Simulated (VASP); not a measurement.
# NaHg3 (Pm-3m) in VASP: further runs

The runs below take NaHg3 through single point, with LDA.

Program: VASP 6.6.1. These are calculated values, not measurements. Logs are shortened: lines on timing, memory, paths and dates and some standing lists are left out, and cuts for length are marked.

### Step 1. The cell of the first run

Symmetry: Pm-3m, No. 221, cubic system. Conventional cell: a = 5.631 Å, b = 5.631 Å, c = 5.631 Å, α = 90.00°, β = 90.00°, γ = 90.00°. Na (site symmetry m-3m) has 6 Hg at 2.82 Å within 3.7 Å. Hg (site symmetry 4/mmm) has 2 Na at 2.82 Å within 3.7 Å.

### Step 2. Single point, LDA

Input file INCAR:

```
ALGO = Normal ; EDIFF = 1E-6
ENCUT = 500 ; GGA = CA
GGA_COMPAT = False ; ISIF = 2
ISMEAR = 0 ; LASPH = True
LCHARG = False ; LREAL = False
LWAVE = False ; NBANDS = 30
NELM = 120 ; PREC = Accurate
SIGMA = 0.05
```

Input file KPOINTS:

```
k-points
0
Gamma
  4 4 4
```

Input file POSCAR:

```
NaHg3
1.0
    5.6308237082      0.0000000000      0.0000000000
    0.0000000000      5.6308237082      0.0000000000
    0.0000000000      0.0000000000      5.6308237082
Na Hg
1 3
Direct
    0.0000000000      0.0000000000      0.0000000000
    0.5000000000      0.0000000000      0.0000000000
    0.0000000000      0.0000000000      0.5000000000
    0.0000000000      0.5000000000      0.0000000000
```

Potentials or basis: VASP PAW LDA potentials, release 64 (Na_pv, Hg).

Run with:

```sh
$ cat potpaw_LDA.64/Na_pv/POTCAR potpaw_LDA.64/Hg/POTCAR > POTCAR
$ mpirun -np 1 vasp_std > vasp.out
```

OUTCAR:

```text
EDIFF = 1E-6
   ENCUT = 500
   GGA = CA
   ISIF = 2
   ISMEAR = 0
   LASPH = True
   LREAL = False
   NELM = 120
   PREC = Accurate

 ion  position               nearest neighbor table
   1  0.000  0.000  0.000-   2 2.82   3 2.82   4 2.82   3 2.82   4 2.82   2 2.82
   2  0.500  0.000  0.000-   1 2.82   1 2.82
   3  0.000  0.000  0.500-   1 2.82   1 2.82
   4  0.000  0.500  0.000-   1 2.82   1 2.82

  LATTYP: Found a simple cubic cell.
 ALAT       =     5.6308237082

  Lattice vectors:

 A1 = (   5.6308237082,   0.0000000000,   0.0000000000)
 A2 = (   0.0000000000,   5.6308237082,   0.0000000000)
 A3 = (   0.0000000000,   0.0000000000,   5.6308237082)

Analysis of symmetry for initial positions (statically):
=====================================================================
 Subroutine PRICEL returns:
 Original cell was already a primitive cell.

 Routine SETGRP: Setting up the symmetry group for a
 simple cubic supercell.

 Subroutine GETGRP returns: Found 48 space group operations
 (whereof 48 operations were pure point group operations)
 out of a pool of 48 trial point group operations.

The static configuration has the point symmetry O_h .

Analysis of symmetry for dynamics (positions and initial velocities):
=====================================================================
 Subroutine PRICEL returns:
 Original cell was already a primitive cell.

 Routine SETGRP: Setting up the symmetry group for a
 simple cubic supercell.

 Subroutine GETGRP returns: Found 48 space group operations
 (whereof 48 operations were pure point group operations)
 out of a pool of 48 trial point group operations.

The dynamic configuration has the point symmetry O_h .

 Subroutine INISYM returns: Found 48 space group operations
 (whereof 48 operations are pure point group operations),
 and found     1 'primitive' translations

----------------------------------------------------------------------------------------

                                     Primitive cell

  volume of cell :     178.5319

  direct lattice vectors                    reciprocal lattice vectors
     5.630823708  0.000000000  0.000000000     0.177593910  0.000000000  0.000000000
     0.000000000  5.630823708  0.000000000     0.000000000  0.177593910  0.000000000
     0.000000000  0.000000000  5.630823708     0.000000000  0.000000000  0.177593910

  length of vectors
     5.630823708  5.630823708  5.630823708     0.177593910  0.177593910  0.177593910

  position of ions in fractional coordinates (direct lattice)
     0.000000000  0.000000000  0.000000000
     0.500000000  0.000000000  0.000000000
     0.000000000  0.000000000  0.500000000
     0.000000000  0.500000000  0.000000000

  ion indices of the primitive-cell ions
   primitive index   ion index
                 1           1
                 2           2
                 3           3
                 4           4

----------------------------------------------------------------------------------------

 KPOINTS: k-points

Automatic generation of k-mesh.
 Grid dimensions read from file:
 generate k-points for:    4    4    4

 Generating k-lattice:

  Cartesian coordinates                     Fractional coordinates (reciprocal lattice)
     0.044398478  0.000000000  0.000000000     0.250000000  0.000000000  0.000000000
     0.000000000  0.044398478  0.000000000     0.000000000  0.250000000  0.000000000
     0.000000000  0.000000000  0.044398478     0.000000000  0.000000000  0.250000000

  Length of vectors
     0.044398478  0.044398478  0.044398478

  Shift w.r.t. Gamma in fractional coordinates (k-lattice)
     0.000000000  0.000000000  0.000000000

 Subroutine IBZKPT returns following result:
 ===========================================

 Found     10 irreducible k-points:

 Following reciprocal coordinates:
            Coordinates               Weight
  0.000000  0.000000  0.000000      1.000000
  0.250000  0.000000  0.000000      6.000000
  0.500000  0.000000  0.000000      3.000000
  0.250000  0.250000  0.000000     12.000000
  0.500000  0.250000  0.000000     12.000000
  0.500000  0.500000  0.000000      3.000000
  0.250000  0.250000  0.250000      8.000000
  0.500000  0.250000  0.250000     12.000000
  0.500000  0.500000  0.250000      6.000000
  0.500000  0.500000  0.500000      1.000000
   k-points           NKPTS =     10   k-points in BZ     NKDIM =     10   number of bands    NBANDS=     30
   number of dos      NEDOS =    301   number of ions     NIONS =      4
   total plane-waves  NPLWV =  74088
   dimension x,y,z NGX =    42 NGY =   42 NGZ =   42
   dimension x,y,z NGXF=    84 NGYF=   84 NGZF=   84
   ions per type =               1   3
   NGX,Y,Z   is equivalent  to a cutoff of  12.40, 12.40, 12.40 a.u.
   NGXF,Y,Z  is equivalent  to a cutoff of  24.80, 24.80, 24.80 a.u.
 SYSTEM =  unknown system
   PREC   = accura    normal or accurate (medium, high low for compatibility)
   ISTART =      0    job   : 0-new  1-cont  2-samecut
   ICHARG =      2    charge: 1-file 2-atom 10-const
   ISPIN  =      1    spin polarized calculation?
   LNONCOLLINEAR =      F non collinear calculations
   LSORBIT =      F    spin-orbit coupling
   LASPH  =      T    aspherical Exc in radial PAW
   ENCUT  =  500.0 eV  36.75 Ry    6.06 a.u.  10.27 10.27 10.27*2*pi/ulx,y,z
   NELM   =    120;   NELMIN=  2; NELMDL= -5     # of ELM steps
   EDIFF  = 0.1E-05   stopping-criterion for ELM
   LREAL  =      F    real-space projection
[... 7 lines left out ...]
   TEBEG  =    0.0;   TEEND  =   0.0 temperature during run
   PSTRESS=    0.0 pullay stress
   NELECT =      43.0000    total number of electrons
   NUPDOWN=      -1.0000    fix difference up-down
   EMIN   =  10.00;   EMAX   =-10.00  energy-range for DOS
   EFERMI =   0.00;   METHOD = LEGACY
   ISMEAR =     0;   SIGMA  =   0.05  broadening in eV -4-tet -1-fermi 0-gaus
   EFERMI_NEDOS =   21; number of points for ismear=-14 and -15
   IALGO  =     38    algorithm
   IMIX   =      4    mixing-type and parameters
     AMIX     =   0.40;   BMIX     =  1.00
     AMIX_MAG =   1.60;   BMIX_MAG =  1.00
  volume/ion in A,a.u.               =      44.63       301.20
  Fermi-wavevector in a.u.,A,eV,Ry     =   1.018574  1.924825 14.115936  1.037492
  Thomas-Fermi vector in A             =   2.152039
   LORBIT       =      0    0 simple, 1 ext, 2 COOP (PROOUT), +10 PAW based schemes
   GGA     = CA    functional components
   LHFCALC =     F    Hartree Fock is set to
   AEXX    =    0.0000 exact exchange contribution
   IVDW    =     0    specifies the selected vdW correction
   LEPSILON=     F    determine dielectric tensor
   LRPA    =     F    only Hartree local field effects (RPA)
 non-spin polarized calculation
 Gauss-broadening in eV      SIGMA  =   0.05
  energy-cutoff  :      500.00
  volume of cell :      178.53
 maximum number of plane-waves:      4632
 NGX is ok and might be reduce to    42

 number of electron      42.9999990 magnetization

 Free energy of the ion-electron system (eV)
  ---------------------------------------------------
  ext. energy  EPLUGINS =         0.00000000
  ---------------------------------------------------
  free energy    TOTEN  =        -2.74746994 eV

  energy without entropy =       -2.74503373  energy(sigma->0) =       -2.74625183

 E-fermi :  -0.2961     XC(G=0):  -7.2773

 val. band max:       -0.3969744636   @ k =   0.5000   0.5000   0.0000
 cond. band min:      -0.2809725266   @ k =   0.5000   0.5000   0.2500
 fundamental gap:      0.1160019370
 Fermi energy:        -0.2960966931

 k-point     1 :       0.0000    0.0000    0.0000
  band No.  band energies     occupation
      1     -24.8477      2.00000
      2     -24.8477      2.00000
      3     -24.8477      2.00000
      4      -7.8966      2.00000
      5      -7.6225      2.00000
      6      -7.6225      2.00000
[... 22 lines left out ...]
     29       5.0606      0.00000
     30       5.0606      0.00000

 k-point     2 :       0.2500    0.0000    0.0000
  band No.  band energies     occupation
      1     -24.8501      2.00000
      2     -24.8477      2.00000
      3     -24.8477      2.00000
      4      -7.8161      2.00000
      5      -7.6156      2.00000
      6      -7.5607      2.00000
[... 22 lines left out ...]
     29       4.6544      0.00000
     30       4.8466      0.00000

 k-point     3 :       0.5000    0.0000    0.0000
  band No.  band energies     occupation
      1     -24.8526      2.00000
      2     -24.8478      2.00000
      3     -24.8478      2.00000
      4      -7.7201      2.00000
      5      -7.6085      2.00000
      6      -7.4747      2.00000
[... 22 lines left out ...]
     29       4.9524      0.00000
     30       4.9524      0.00000

 k-point     4 :       0.2500    0.2500    0.0000
  band No.  band energies     occupation
      1     -24.8502      2.00000
      2     -24.8502      2.00000
      3     -24.8478      2.00000
      4      -7.7504      2.00000
      5      -7.5735      2.00000
      6      -7.5371      2.00000
[... 22 lines left out ...]
     29       3.9565      0.00000
     30       5.2401      0.00000

 k-point     5 :       0.5000    0.2500    0.0000
  band No.  band energies     occupation
      1     -24.8527      2.00000
      2     -24.8503      2.00000
      3     -24.8478      2.00000
      4      -7.6610      2.00000
      5      -7.5563      2.00000
      6      -7.5225      2.00000
[... 22 lines left out ...]
     29       4.3545      0.00000
     30       4.8619      0.00000

 k-point     6 :       0.5000    0.5000    0.0000
  band No.  band energies     occupation
      1     -24.8527      2.00000
      2     -24.8527      2.00000
      3     -24.8479      2.00000
      4      -7.5580      2.00000
      5      -7.5580      2.00000
      6      -7.5534      2.00000
[... 22 lines left out ...]
     29       5.1961      0.00000
     30       5.6678      0.00000

 k-point     7 :       0.2500    0.2500    0.2500
  band No.  band energies     occupation
      1     -24.8503      2.00000
      2     -24.8503      2.00000
      3     -24.8503      2.00000
      4      -7.7156      2.00000
      5      -7.5332      2.00000
      6      -7.5332      2.00000
[... 22 lines left out ...]
     29       5.3769      0.00000
     30       5.4619      0.00000

 k-point     8 :       0.5000    0.2500    0.2500
  band No.  band energies     occupation
      1     -24.8528      2.00000
      2     -24.8503      2.00000
      3     -24.8503      2.00000
      4      -7.6549      2.00000
      5      -7.5636      2.00000
      6      -7.5171      2.00000
[... 22 lines left out ...]
     29       4.9218      0.00000
     30       5.1806      0.00000

 k-point     9 :       0.5000    0.5000    0.2500
  band No.  band energies     occupation
      1     -24.8528      2.00000
      2     -24.8528      2.00000
      3     -24.8504      2.00000
      4      -7.6034      2.00000
      5      -7.5987      2.00000
      6      -7.5987      2.00000
[... 22 lines left out ...]
     29       5.0430      0.00000
     30       5.2202      0.00000

 k-point    10 :       0.5000    0.5000    0.5000
  band No.  band energies     occupation
      1     -24.8529      2.00000
      2     -24.8529      2.00000
      3     -24.8529      2.00000
      4      -7.6350      2.00000
      5      -7.6350      2.00000
      6      -7.6350      2.00000
[... 22 lines left out ...]
     29       6.7678      0.00000
     30       6.7678      0.00000

------------------------ aborting loop because EDIFF is reached ----------------------------------------

  FORCE on cell =-STRESS in cart. coord.  units (eV):
  Direction    XX          YY          ZZ          XY          YZ          ZX
  --------------------------------------------------------------------------------------
  -------------------------------------------------------------------------------------
  Total        0.0138652      0.0138652      0.0138652      0.0000000     -0.0000000      0.0000000
  in kB        0.1244289      0.1244289      0.1244289      0.0000000     -0.0000000      0.0000000
  external PRESSURE =       0.1244289 kB  Pullay stress =       0.0000000 kB

 VOLUME and BASIS-vectors are now :
 -----------------------------------------------------------------------------
  energy-cutoff  :      500.00
  volume of cell :      178.53
      direct lattice vectors                 reciprocal lattice vectors
     5.630823708  0.000000000  0.000000000     0.177593910  0.000000000  0.000000000
     0.000000000  5.630823708  0.000000000     0.000000000  0.177593910  0.000000000
     0.000000000  0.000000000  5.630823708     0.000000000  0.000000000  0.177593910

 POSITION                                       TOTAL-FORCE (eV/Angst)
 -----------------------------------------------------------------------------------
      0.00000      0.00000      0.00000         0.000000      0.000000      0.000000
      2.81541      0.00000      0.00000         0.000000      0.000000      0.000000
      0.00000      0.00000      2.81541         0.000000      0.000000      0.000000
      0.00000      2.81541      0.00000         0.000000      0.000000      0.000000
 -----------------------------------------------------------------------------------
    total drift:                                0.000000      0.000000     -0.000000

  FREE ENERGIE OF THE ION-ELECTRON SYSTEM (eV)
  ---------------------------------------------------
  free  energy   TOTEN  =        -2.7474699385 eV

  energy  without entropy=       -2.7450337253  energy(sigma->0) =       -2.74625183
```

Wall time 45 s (1 thread of Intel Xeon 8481C, shared host); peak memory 0.22 GiB.

What came out:

| Property | Result |
| --- | --- |
| Free energy | -2.7475 eV |
| Pressure | 0.0 GPa |
| Band gap on the k mesh | zero (an odd number of electrons rules out a gap without spin polarisation) |

Caveat: spin-orbit coupling is left out, which moves the levels of the heavy elements.

### Step 3. Single point, LDA

This run uses another cell than the first one, of 21.17 Å³/atom.

Input file INCAR:

```
SYSTEM = NaHg3
PREC = Accurate ; ENCUT = 500
EDIFF = 1E-6 ; ISMEAR = 0
SIGMA = 0.05 ; LREAL = .False.
LASPH = .True. ; NELM = 120
ALGO = Normal ; ISIF = 2
LWAVE = .False. ; LCHARG = .False.
GGA = CA ; NBANDS = 30
GGA_COMPAT = .False.
```

Input file KPOINTS:

```
Automatic mesh
0
Gamma
  5 5 5
  0 0 0
```

Input file POSCAR:

```
NaHg3
1.0
    4.3915516809      0.0000000000      0.0000000000
    0.0000000000      4.3915516809      0.0000000000
    0.0000000000      0.0000000000      4.3915516809
Na Hg
1 3
Direct
    0.0000000000      0.0000000000      0.0000000000
    0.0000000000      0.5000000000      0.5000000000
    0.5000000000      0.0000000000      0.5000000000
    0.5000000000      0.5000000000      0.0000000000
```

Potentials or basis: VASP PAW LDA potentials, release 64 (Na_pv, Hg).

Run with:

```sh
$ cat potpaw_LDA.64/Na_pv/POTCAR potpaw_LDA.64/Hg/POTCAR > POTCAR
$ mpirun -np 1 vasp_std > vasp.out
```

Wall time 7 s (1 thread of Intel Xeon 8481C, shared host); peak memory 0.16 GiB.

The run converged. Its results:

```
Free energy            : -5.2476 eV
Pressure               : 0.4 GPa
Band gap on the k mesh : zero (an odd number of electrons rules out a gap without spin polarisation)
```

Levels at points of the mesh, in eV from the Fermi level:
```tsv
k point	band 18	band 19	band 20	band 21	band 22	band 23	band 24	band 25
(0.00, 0.00, 0.00)	-6.03	-6.03	-0.05	-0.05	-0.05	0.23	0.23	5.87
```

Caveat: spin-orbit coupling is left out, which moves the levels of the heavy elements.

The gap in the log of VASP goes by the Fermi energy; the results here count the filled bands.